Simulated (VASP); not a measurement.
# Cr (Pm-3m) in VASP: further runs

The runs below take Cr through single point, with PBE.

Everything below comes from runs of VASP 6.6.1. Logs are shortened: lines on timing, memory, paths and dates and some standing lists are left out, and cuts for length are marked.

### 1 The cell of the first run

It takes space group Pm-3m (No. 221, cubic). The conventional cell has a = 2.339 Å, b = 2.339 Å, c = 2.339 Å, α = 90.00°, β = 90.00°, γ = 90.00°. Cr (site symmetry m-3m) has 6 Cr at 2.34 Å within 3.1 Å.

This isn't the form of Cr at room conditions, which is bcc.

### 2 Single point, PBE

INCAR

```
  PREC = Accurate
  ENCUT = 500
  EDIFF = 1E-6
  ISMEAR = -1
  SIGMA = 0.06122561905347299
  LREAL = F
  LASPH = T
  NELM = 120
  ALGO = Normal
  ISIF = 2
  LWAVE = F
  LCHARG = F
  GGA = PE
  NBANDS = 12
  GGA_COMPAT = F
```

KPOINTS

```
Automatic mesh
0
Gamma
  23 23 23
```

POSCAR

```
Cr
1.0
    2.3392300289      0.0000000000      0.0000000000
    0.0000000000      2.3392300289      0.0000000000
    0.0000000000      0.0000000000      2.3392300289
Cr
1
Direct
    0.0000000000      0.0000000000      0.0000000000
```

Potentials or basis: VASP PAW PBE potentials, release 64 (Cr_pv).

The run is started by

```sh
$ cat potpaw_PBE.64/Cr_pv/POTCAR > POTCAR
$ mpirun -np 1 vasp_std > vasp.out
```

OUTCAR:

```text
PREC = Accurate
   ENCUT = 500
   EDIFF = 1E-6
   ISMEAR = -1
   LREAL = F
   LASPH = T
   NELM = 120
   ISIF = 2
   GGA = PE

 ion  position               nearest neighbor table
   1  0.000  0.000  0.000-

  LATTYP: Found a simple cubic cell.
 ALAT       =     2.3392300289

  Lattice vectors:

 A1 = (   2.3392300289,   0.0000000000,   0.0000000000)
 A2 = (   0.0000000000,   2.3392300289,   0.0000000000)
 A3 = (   0.0000000000,   0.0000000000,   2.3392300289)

Analysis of symmetry for initial positions (statically):
=====================================================================
 Subroutine PRICEL returns:
 Original cell was already a primitive cell.

 Routine SETGRP: Setting up the symmetry group for a
 simple cubic supercell.

 Subroutine GETGRP returns: Found 48 space group operations
 (whereof 48 operations were pure point group operations)
 out of a pool of 48 trial point group operations.

The static configuration has the point symmetry O_h .

Analysis of symmetry for dynamics (positions and initial velocities):
=====================================================================
 Subroutine PRICEL returns:
 Original cell was already a primitive cell.

 Routine SETGRP: Setting up the symmetry group for a
 simple cubic supercell.

 Subroutine GETGRP returns: Found 48 space group operations
 (whereof 48 operations were pure point group operations)
 out of a pool of 48 trial point group operations.

The dynamic configuration has the point symmetry O_h .

 Subroutine INISYM returns: Found 48 space group operations
 (whereof 48 operations are pure point group operations),
 and found     1 'primitive' translations

----------------------------------------------------------------------------------------

                                     Primitive cell

  volume of cell :      12.8003

  direct lattice vectors                    reciprocal lattice vectors
     2.339230029  0.000000000  0.000000000     0.427491092  0.000000000  0.000000000
     0.000000000  2.339230029  0.000000000     0.000000000  0.427491092  0.000000000
     0.000000000  0.000000000  2.339230029     0.000000000  0.000000000  0.427491092

  length of vectors
     2.339230029  2.339230029  2.339230029     0.427491092  0.427491092  0.427491092

  position of ions in fractional coordinates (direct lattice)
     0.000000000  0.000000000  0.000000000

  ion indices of the primitive-cell ions
   primitive index   ion index
                 1           1

----------------------------------------------------------------------------------------

 KPOINTS: Automatic mesh

Automatic generation of k-mesh.
 Grid dimensions read from file:
 generate k-points for:   23   23   23

 Generating k-lattice:

  Cartesian coordinates                     Fractional coordinates (reciprocal lattice)
     0.018586569  0.000000000  0.000000000     0.043478261  0.000000000  0.000000000
     0.000000000  0.018586569  0.000000000     0.000000000  0.043478261  0.000000000
     0.000000000  0.000000000  0.018586569     0.000000000  0.000000000  0.043478261

  Length of vectors
     0.018586569  0.018586569  0.018586569

  Shift w.r.t. Gamma in fractional coordinates (k-lattice)
     0.000000000  0.000000000  0.000000000

 Subroutine IBZKPT returns following result:
 ===========================================

 Found    364 irreducible k-points:

 Following reciprocal coordinates:
            Coordinates               Weight
  0.000000  0.000000  0.000000      1.000000
  0.043478  0.000000  0.000000      6.000000
  0.086957  0.000000  0.000000      6.000000
  0.130435  0.000000  0.000000      6.000000
  0.173913  0.000000  0.000000      6.000000
  0.217391  0.000000  0.000000      6.000000
[... 16 lines left out ...]
  0.478261  0.043478  0.000000     24.000000
  0.086957  0.086957  0.000000     12.000000
 [... further k-points ...]
   k-points           NKPTS =    364   k-points in BZ     NKDIM =    364   number of bands    NBANDS=     12
   number of dos      NEDOS =    301   number of ions     NIONS =      1
   total plane-waves  NPLWV =   5832
   dimension x,y,z NGX =    18 NGY =   18 NGZ =   18
   dimension x,y,z NGXF=    36 NGYF=   36 NGZF=   36
   ions per type =               1
   NGX,Y,Z   is equivalent  to a cutoff of  12.79, 12.79, 12.79 a.u.
   NGXF,Y,Z  is equivalent  to a cutoff of  25.58, 25.58, 25.58 a.u.
 SYSTEM =  unknown system
   PREC   = accura    normal or accurate (medium, high low for compatibility)
   ISTART =      0    job   : 0-new  1-cont  2-samecut
   ICHARG =      2    charge: 1-file 2-atom 10-const
   ISPIN  =      1    spin polarized calculation?
   LNONCOLLINEAR =      F non collinear calculations
   LSORBIT =      F    spin-orbit coupling
   LASPH  =      T    aspherical Exc in radial PAW
   ENCUT  =  500.0 eV  36.75 Ry    6.06 a.u.   4.26  4.26  4.26*2*pi/ulx,y,z
   NELM   =    120;   NELMIN=  2; NELMDL= -5     # of ELM steps
   EDIFF  = 0.1E-05   stopping-criterion for ELM
   LREAL  =      F    real-space projection
   EDIFFG = 0.1E-04   stopping-criterion for IOM
   NSW    =      0    number of steps for IOM
   IBRION =     -1    ionic relax: 0-MD 1-quasi-New 2-CG
   NFREE  =      0    steps in history (QN), initial steepest desc. (CG)
   ISIF   =      2    stress and relaxation
   ISYM   =      2    0-nonsym 1-usesym 2-fastsym
   POTIM  = 0.5000    time-step for ionic-motion
   TEBEG  =    0.0;   TEEND  =   0.0 temperature during run
   PSTRESS=    0.0 pullay stress
   NELECT =      12.0000    total number of electrons
   NUPDOWN=      -1.0000    fix difference up-down
   EMIN   =  10.00;   EMAX   =-10.00  energy-range for DOS
   EFERMI =   0.00;   METHOD = LEGACY
   ISMEAR =    -1;   SIGMA  =   0.06  broadening in eV -4-tet -1-fermi 0-gaus
   EFERMI_NEDOS =   21; number of points for ismear=-14 and -15
   IALGO  =     38    algorithm
   IMIX   =      4    mixing-type and parameters
     AMIX     =   0.40;   BMIX     =  1.00
     AMIX_MAG =   1.60;   BMIX_MAG =  1.00
  volume/ion in A,a.u.               =      12.80        86.38
  Fermi-wavevector in a.u.,A,eV,Ry     =   1.602245  3.027804 34.928737  2.567190
  Thomas-Fermi vector in A             =   2.699096
   LORBIT       =      0    0 simple, 1 ext, 2 COOP (PROOUT), +10 PAW based schemes
   GGA     = PE    functional components
   LHFCALC =     F    Hartree Fock is set to
   AEXX    =    0.0000 exact exchange contribution
   IVDW    =     0    specifies the selected vdW correction
   LEPSILON=     F    determine dielectric tensor
   LRPA    =     F    only Hartree local field effects (RPA)
 non-spin polarized calculation
  energy-cutoff  :      500.00
  volume of cell :       12.80
 maximum number of plane-waves:       341
 NGX is ok and might be reduce to    18
   NGX =  9   NGY =  9   NGZ =  9

 number of electron      12.0000002 magnetization

 Free energy of the ion-electron system (eV)
  ---------------------------------------------------
  ext. energy  EPLUGINS =         0.00000000
  ---------------------------------------------------
  free energy    TOTEN  =        -8.50659343 eV

  energy without entropy =       -8.48897799  energy(sigma->0) =       -8.49778571

 E-fermi :   9.6596     XC(G=0): -12.9566

 val. band max:        9.6508891948   @ k =   0.3478   0.3043   0.1739
 cond. band min:       9.6623786615   @ k =   0.3913   0.1739   0.1304
 fundamental gap:      0.0114894667
 Fermi energy:         9.6596021672

 k-point     1 :       0.0000    0.0000    0.0000
  band No.  band energies     occupation
      1     -32.8688      2.00000
      2     -32.8688      2.00000
      3     -32.8688      2.00000
      4       2.3114      2.00000
      5       6.4858      2.00000
      6       6.4858      2.00000
      7      12.1203      0.00000
      8      12.1203      0.00000
      9      12.1203      0.00000
     10      17.1822      0.00000
     11      29.2591      0.00000
     12      29.2591      0.00000

 k-point     2 :       0.0435    0.0000    0.0000
  band No.  band energies     occupation
      1     -32.8887      2.00000
      2     -32.8671      2.00000
      3     -32.8671      2.00000
      4       2.3722      2.00000
      5       6.4990      2.00000
      6       6.5297      2.00000
      7      12.0780      0.00000
      8      12.0780      0.00000
      9      12.1235      0.00000
     10      17.1821      0.00000
     11      28.6387      0.00000
     12      29.3514      0.00000

 k-point     3 :       0.0870    0.0000    0.0000
  band No.  band energies     occupation
      1     -32.9468      2.00000
      2     -32.8622      2.00000
      3     -32.8622      2.00000
      4       2.5518      2.00000
      5       6.5376      2.00000
      6       6.6594      2.00000
      7      11.9561      0.00000
      8      11.9562      0.00000
      9      12.1330      0.00000
     10      17.1821      0.00000
     11      27.2808      0.00000
     12      29.6238      0.00000
[... 286 lines left out ...]
 k-point    23 :       0.4783    0.0435    0.0000
  band No.  band energies     occupation
      1     -33.8902      2.00000
      2     -32.7961      2.00000
      3     -32.7758      2.00000
      4       6.5940      2.00000
      5       7.2838      2.00000
      6       8.7328      2.00000
      7      10.1832      0.00039
      8      10.4190      0.00001
      9      12.2601      0.00000
     10      16.9413      0.00000
     11      17.2132      0.00000
     12      30.5983      0.00000

 k-point    24 :       0.0870    0.0870    0.0000
  band No.  band energies     occupation
      1     -32.9447      2.00000
      2     -32.9350      2.00000
      3     -32.8555      2.00000
      4       2.7887      2.00000
      5       6.6491      2.00000
      6       6.7743      2.00000
      7      11.7867      0.00000
      8      11.9397      0.00000
      9      12.0019      0.00000
     10      17.1821      0.00000
     11      27.4234      0.00000
     12      27.7100      0.00000

 [... further k-points ...]

------------------------ aborting loop because EDIFF is reached ----------------------------------------

  FORCE on cell =-STRESS in cart. coord.  units (eV):
  Direction    XX          YY          ZZ          XY          YZ          ZX
  --------------------------------------------------------------------------------------
  -------------------------------------------------------------------------------------
  Total       -0.0060562     -0.0060562     -0.0060562     -0.0000000      0.0000000     -0.0000000
  in kB       -0.7580418     -0.7580418     -0.7580418     -0.0000000      0.0000000     -0.0000000
  external PRESSURE =      -0.7580418 kB  Pullay stress =       0.0000000 kB

 VOLUME and BASIS-vectors are now :
 -----------------------------------------------------------------------------
  energy-cutoff  :      500.00
  volume of cell :       12.80
      direct lattice vectors                 reciprocal lattice vectors
     2.339230029  0.000000000  0.000000000     0.427491092  0.000000000  0.000000000
     0.000000000  2.339230029  0.000000000     0.000000000  0.427491092  0.000000000
     0.000000000  0.000000000  2.339230029     0.000000000  0.000000000  0.427491092

 POSITION                                       TOTAL-FORCE (eV/Angst)
 -----------------------------------------------------------------------------------
      0.00000      0.00000      0.00000         0.000000      0.000000      0.000000
 -----------------------------------------------------------------------------------
    total drift:                                0.000000      0.000000     -0.000000

  FREE ENERGIE OF THE ION-ELECTRON SYSTEM (eV)
  ---------------------------------------------------
  free  energy   TOTEN  =        -8.5065934260 eV

  energy  without entropy=       -8.4889779922  energy(sigma->0) =       -8.49778571
```

Run time: 61 s. Hardware: 1 thread of AMD EPYC 7R13, shared host; peak memory 0.13 GiB.

What came out:

| Item | Value |
| --- | --- |
| Free energy | -8.5066 eV |
| Pressure | -0.1 GPa |
| Band gap on the k mesh | zero (bands 6 and 7 overlap by 1.68 eV) |

Caveat: the run has no spin polarisation.

(Part 1 of 2 ends here.)
